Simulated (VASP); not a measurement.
# GaSb3 (Fm-3m) in VASP: relaxation of cell and atoms with PBE

Aim: the relaxation of cell and atoms of GaSb3 with PBE.

All numbers are computed with VASP 6.6.1; they aren't measurements. Logs are shortened: lines on timing, memory, paths and dates and some standing lists are left out, and cuts for length are marked.

### Step 1. The cell of the first run

Symmetry: Fm-3m, No. 225, cubic system. The conventional cell has a = 7.434 Å, b = 7.434 Å, c = 7.434 Å, α = 90.00°, β = 90.00°, γ = 90.00°. Within 4.2 Å of Ga (site symmetry m-3m) lie 14 Sb at 3.22 to 3.72 Å. Within 4.2 Å of Sb (site symmetry m-3m) lie 8 Sb at 3.22 Å and 6 Ga at 3.72 Å. Sb (site symmetry -43m) has 4 Ga at 3.22 Å and 10 Sb at 3.22 to 3.72 Å within 4.2 Å.

### Step 2. Relaxation of cell and atoms, PBE

File INCAR:

```
SYSTEM = GaSb3
PREC = Accurate
ENCUT = 500
EDIFF = 1E-7
ISMEAR = -1
SIGMA = 0.02
LREAL = .FALSE.
LASPH = .TRUE.
NELM = 120
ALGO = Normal
ISIF = 3
LWAVE = .FALSE.
LCHARG = .FALSE.
GGA = PE
IBRION = 2
NSW = 50
EDIFFG = -0.02
GGA_COMPAT = .FALSE.
NELMIN = 4
```

File KPOINTS:

```
regular mesh
0
G
  5 5 5
  0 0 0
```

File POSCAR:

```
GaSb3
1.0
    0.0000000000      3.7170222729      3.7170222729
    3.7170222729      0.0000000000      3.7170222729
    3.7170222729      3.7170222729      0.0000000000
Ga Sb
1 3
Direct
    0.0000000000      0.0000000000      0.0000000000
    0.5000000000      0.5000000000      0.5000000000
    0.2500000000      0.2500000000      0.2500000000
    0.7500000000      0.7500000000      0.7500000000
```

Potentials or basis: VASP PAW PBE potentials, release 64 (Ga_d, Sb).

Launch:

```bash
cat potpaw_PBE.64/Ga_d/POTCAR potpaw_PBE.64/Sb/POTCAR > POTCAR
mpirun -np 1 vasp_std > vasp.out
```

OUTCAR:

```text
SYSTEM = GaSb3
   PREC = Accurate
   ENCUT = 500
   EDIFF = 1E-7
   ISMEAR = -1
   LREAL = .FALSE.
   LASPH = .TRUE.
   NELM = 120
   ISIF = 3
   GGA = PE
   IBRION = 2
   NSW = 50
   EDIFFG = -0.02
   NELMIN = 4

 ion  position               nearest neighbor table
   1  0.000  0.000  0.000-   4 3.22   4 3.22   4 3.22   3 3.22   4 3.22   3 3.22   3 3.22   3 3.22

   2  0.500  0.500  0.500-   3 3.22   3 3.22   3 3.22   3 3.22   4 3.22   4 3.22   4 3.22   4 3.22

   3  0.250  0.250  0.250-   1 3.22   1 3.22   1 3.22   1 3.22   2 3.22   2 3.22   2 3.22   2 3.22
                             4 3.72   4 3.72   4 3.72   4 3.72   4 3.72   4 3.72
   4  0.750  0.750  0.750-   2 3.22   2 3.22   2 3.22   1 3.22   2 3.22   1 3.22   1 3.22   1 3.22
                             3 3.72   3 3.72   3 3.72   3 3.72   3 3.72   3 3.72

  LATTYP: Found a face centered cubic cell.
 ALAT       =     7.4340445458

  Lattice vectors:

 A1 = (   0.0000000000,   3.7170222729,   3.7170222729)
 A2 = (   3.7170222729,   0.0000000000,   3.7170222729)
 A3 = (   3.7170222729,   3.7170222729,   0.0000000000)

Analysis of symmetry for initial positions (statically):
=====================================================================
 Subroutine PRICEL returns:
 Original cell was already a primitive cell.

 Routine SETGRP: Setting up the symmetry group for a
 face centered cubic supercell.

 Subroutine GETGRP returns: Found 48 space group operations
 (whereof 48 operations were pure point group operations)
 out of a pool of 48 trial point group operations.

The static configuration has the point symmetry O_h .

Analysis of symmetry for dynamics (positions and initial velocities):
=====================================================================
 Subroutine PRICEL returns:
 Original cell was already a primitive cell.

 Routine SETGRP: Setting up the symmetry group for a
 face centered cubic supercell.

 Subroutine GETGRP returns: Found 48 space group operations
 (whereof 48 operations were pure point group operations)
 out of a pool of 48 trial point group operations.

The dynamic configuration has the point symmetry O_h .

 Subroutine INISYM returns: Found 48 space group operations
 (whereof 48 operations are pure point group operations),
 and found     1 'primitive' translations

----------------------------------------------------------------------------------------

                                     Primitive cell

  volume of cell :     102.7107

  direct lattice vectors                    reciprocal lattice vectors
     0.000000000  3.717022273  3.717022273    -0.134516278  0.134516278  0.134516278
     3.717022273  0.000000000  3.717022273     0.134516278 -0.134516278  0.134516278
     3.717022273  3.717022273  0.000000000     0.134516278  0.134516278 -0.134516278

  length of vectors
     5.256663310  5.256663310  5.256663310     0.232989027  0.232989027  0.232989027

  position of ions in fractional coordinates (direct lattice)
     0.000000000  0.000000000  0.000000000
     0.500000000  0.500000000  0.500000000
     0.250000000  0.250000000  0.250000000
     0.750000000  0.750000000  0.750000000

  ion indices of the primitive-cell ions
   primitive index   ion index
                 1           1
                 2           2
                 3           3
                 4           4

----------------------------------------------------------------------------------------

 KPOINTS: regular mesh

Automatic generation of k-mesh.
 Grid dimensions read from file:
 generate k-points for:    5    5    5

 Generating k-lattice:

  Cartesian coordinates                     Fractional coordinates (reciprocal lattice)
    -0.026903256  0.026903256  0.026903256     0.200000000  0.000000000  0.000000000
     0.026903256 -0.026903256  0.026903256     0.000000000  0.200000000  0.000000000
     0.026903256  0.026903256 -0.026903256     0.000000000  0.000000000  0.200000000

  Length of vectors
     0.046597805  0.046597805  0.046597805

  Shift w.r.t. Gamma in fractional coordinates (k-lattice)
     0.000000000  0.000000000  0.000000000

 Subroutine IBZKPT returns following result:
 ===========================================

 Found     10 irreducible k-points:

 Following reciprocal coordinates:
            Coordinates               Weight
  0.000000  0.000000  0.000000      1.000000
  0.200000  0.000000  0.000000      8.000000
  0.400000  0.000000  0.000000      8.000000
  0.200000  0.200000  0.000000      6.000000
  0.400000  0.200000  0.000000     24.000000
 -0.400000  0.200000  0.000000     24.000000
 -0.200000  0.200000  0.000000     12.000000
  0.400000  0.400000  0.000000      6.000000
 -0.400000  0.400000  0.000000     12.000000
 -0.400000  0.400000  0.200000     24.000000
   k-points           NKPTS =     10   k-points in BZ     NKDIM =     10   number of bands    NBANDS=     18
   number of dos      NEDOS =    301   number of ions     NIONS =      4
   total plane-waves  NPLWV =  64000
   dimension x,y,z NGX =    40 NGY =   40 NGZ =   40
   dimension x,y,z NGXF=    80 NGYF=   80 NGZF=   80
   ions per type =               1   3
   NGX,Y,Z   is equivalent  to a cutoff of  12.65, 12.65, 12.65 a.u.
   NGXF,Y,Z  is equivalent  to a cutoff of  25.30, 25.30, 25.30 a.u.
 SYSTEM =  GaSb3
   PREC   = accura    normal or accurate (medium, high low for compatibility)
   ISTART =      0    job   : 0-new  1-cont  2-samecut
   ICHARG =      2    charge: 1-file 2-atom 10-const
   ISPIN  =      1    spin polarized calculation?
   LNONCOLLINEAR =      F non collinear calculations
   LSORBIT =      F    spin-orbit coupling
   LASPH  =      T    aspherical Exc in radial PAW
   ENCUT  =  500.0 eV  36.75 Ry    6.06 a.u.   9.58  9.58  9.58*2*pi/ulx,y,z
   NELM   =    120;   NELMIN=  4; NELMDL= -5     # of ELM steps
   EDIFF  = 0.1E-06   stopping-criterion for ELM
   LREAL  =      F    real-space projection
   EDIFFG = -.2E-01   stopping-criterion for IOM
   NSW    =     50    number of steps for IOM
   IBRION =      2    ionic relax: 0-MD 1-quasi-New 2-CG
   NFREE  =      1    steps in history (QN), initial steepest desc. (CG)
   ISIF   =      3    stress and relaxation
   ISYM   =      2    0-nonsym 1-usesym 2-fastsym
   POTIM  = 0.5000    time-step for ionic-motion
   TEBEG  =    0.0;   TEEND  =   0.0 temperature during run
   PSTRESS=    0.0 pullay stress
   NELECT =      28.0000    total number of electrons
   NUPDOWN=      -1.0000    fix difference up-down
   EMIN   =  10.00;   EMAX   =-10.00  energy-range for DOS
   EFERMI =   0.00;   METHOD = LEGACY
   ISMEAR =    -1;   SIGMA  =   0.02  broadening in eV -4-tet -1-fermi 0-gaus
   EFERMI_NEDOS =   21; number of points for ismear=-14 and -15
   IALGO  =     38    algorithm
   IMIX   =      4    mixing-type and parameters
     AMIX     =   0.40;   BMIX     =  1.00
     AMIX_MAG =   1.60;   BMIX_MAG =  1.00
  volume/ion in A,a.u.               =      25.68       173.28
  Fermi-wavevector in a.u.,A,eV,Ry     =   1.061506  2.005955 15.330969  1.126794
  Thomas-Fermi vector in A             =   2.196924
   LORBIT       =      0    0 simple, 1 ext, 2 COOP (PROOUT), +10 PAW based schemes
   GGA     = PE    functional components
   LHFCALC =     F    Hartree Fock is set to
   AEXX    =    0.0000 exact exchange contribution
   IVDW    =     0    specifies the selected vdW correction
   LEPSILON=     F    determine dielectric tensor
   LRPA    =     F    only Hartree local field effects (RPA)
 conjugate gradient relaxation of ions
 non-spin polarized calculation
  energy-cutoff  :      500.00
  volume of cell :      102.71
 maximum number of plane-waves:      2637
 NGX is ok and might be reduce to    40

 number of electron      28.0000015 magnetization

 Free energy of the ion-electron system (eV)
  ---------------------------------------------------
  ext. energy  EPLUGINS =         0.00000000
  ---------------------------------------------------
  free energy    TOTEN  =       -14.64733386 eV

  energy without entropy =      -14.64203127  energy(sigma->0) =      -14.64468257

 E-fermi :   7.2094     XC(G=0): -10.2391

 val. band max:        7.2037011764   @ k =  -0.2000   0.2000   0.0000
 cond. band min:       7.4609070110   @ k =   0.4000   0.4000   0.0000
 fundamental gap:      0.2572058346
 Fermi energy:         7.2093804402

 k-point     1 :       0.0000    0.0000    0.0000
  band No.  band energies     occupation
      1      -7.1454      2.00000
      2      -7.1454      2.00000
      3      -7.1454      2.00000
      4      -7.1322      2.00000
      5      -7.1322      2.00000
      6      -4.9379      2.00000
[... 10 lines left out ...]
     17       6.9060      2.00000
     18       6.9060      2.00000

 k-point     2 :       0.2000    0.0000    0.0000
  band No.  band energies     occupation
      1      -7.1472      2.00000
      2      -7.1446      2.00000
      3      -7.1446      2.00000
      4      -7.1325      2.00000
      5      -7.1325      2.00000
      6      -4.6293      2.00000
[... 10 lines left out ...]
     17       7.5638      0.00000
     18       8.9238      0.00000

 k-point     3 :       0.4000    0.0000    0.0000
  band No.  band energies     occupation
      1      -7.1506      2.00000
      2      -7.1434      2.00000
      3      -7.1434      2.00000
      4      -7.1327      2.00000
      5      -7.1327      2.00000
      6      -3.7600      2.00000
[... 10 lines left out ...]
     17       8.8935      0.00000
     18      10.5473      0.00000

 k-point     4 :       0.2000    0.2000    0.0000
  band No.  band energies     occupation
      1      -7.1485      2.00000
      2      -7.1438      2.00000
      3      -7.1438      2.00000
      4      -7.1336      2.00000
      5      -7.1319      2.00000
      6      -4.5256      2.00000
[... 81 lines left out ...]
      4      -7.1367      2.00000
      5      -7.1313      2.00000
      6      -3.3269      2.00000
[... 10 lines left out ...]
     17      10.1680      0.00000
     18      10.1680      0.00000

 k-point     9 :      -0.4000    0.4000    0.0000
  band No.  band energies     occupation
      1      -7.1522      2.00000
      2      -7.1430      2.00000
      3      -7.1411      2.00000
      4      -7.1364      2.00000
      5      -7.1318      2.00000
      6      -2.4067      2.00000
[... 10 lines left out ...]
     17      10.1804      0.00000
     18      10.7899      0.00000

 k-point    10 :      -0.4000    0.4000    0.2000
  band No.  band energies     occupation
      1      -7.1497      2.00000
      2      -7.1457      2.00000
      3      -7.1412      2.00000
      4      -7.1354      2.00000
      5      -7.1323      2.00000
      6      -2.9883      2.00000
[... 10 lines left out ...]
     17       9.9708      0.00000
     18      10.4193      0.00000

------------------------ aborting loop because EDIFF is reached ----------------------------------------

  FORCE on cell =-STRESS in cart. coord.  units (eV):
  Direction    XX          YY          ZZ          XY          YZ          ZX
  --------------------------------------------------------------------------------------
  -------------------------------------------------------------------------------------
  Total       -0.0523161     -0.0523161     -0.0523161      0.0000000     -0.0000000      0.0000000
  in kB       -0.8160757     -0.8160757     -0.8160757      0.0000000     -0.0000000      0.0000000
  external PRESSURE =      -0.8160757 kB  Pullay stress =       0.0000000 kB

 VOLUME and BASIS-vectors are now :
 -----------------------------------------------------------------------------
  energy-cutoff  :      500.00
  volume of cell :      102.71
      direct lattice vectors                 reciprocal lattice vectors
     0.000000000  3.717022273  3.717022273    -0.134516278  0.134516278  0.134516278
     3.717022273  0.000000000  3.717022273     0.134516278 -0.134516278  0.134516278
     3.717022273  3.717022273  0.000000000     0.134516278  0.134516278 -0.134516278

 POSITION                                       TOTAL-FORCE (eV/Angst)
 -----------------------------------------------------------------------------------
      0.00000      0.00000      0.00000        -0.000000     -0.000000     -0.000000
      3.71702      3.71702      3.71702        -0.000000     -0.000000      0.000000
      1.85851      1.85851      1.85851        -0.000000     -0.000000     -0.000000
      5.57553      5.57553      5.57553         0.000000      0.000000      0.000000
 -----------------------------------------------------------------------------------
    total drift:                               -0.000000      0.000000      0.000000

  FREE ENERGIE OF THE ION-ELECTRON SYSTEM (eV)
  ---------------------------------------------------
  free  energy   TOTEN  =       -14.6473338636 eV

  energy  without entropy=      -14.6420312718  energy(sigma->0) =      -14.64468257

 reached required accuracy - stopping structural energy minimisation
```

It took 21 s on 1 thread of Intel Xeon 8481C, shared host; peak memory 0.23 GiB.

What came out:

```
Free energy             : -14.6473 eV
Pressure after relaxing : -0.1 GPa
```

Final structure:
```
Ga Sb
1.0
     0.00000    3.71702    3.71702
     3.71702    0.00000    3.71702
     3.71702    3.71702    0.00000
Ga Sb
1 3
Direct
  0.00000 0.00000 0.00000
  0.50000 0.50000 0.50000
  0.25000 0.25000 0.25000
  0.75000 0.75000 0.75000
```

Caveat: the relaxation stopped at its first step, so nothing moved; the highest band is partly filled, so the run has too few bands; spin-orbit coupling is left out, which moves the levels of the heavy elements.
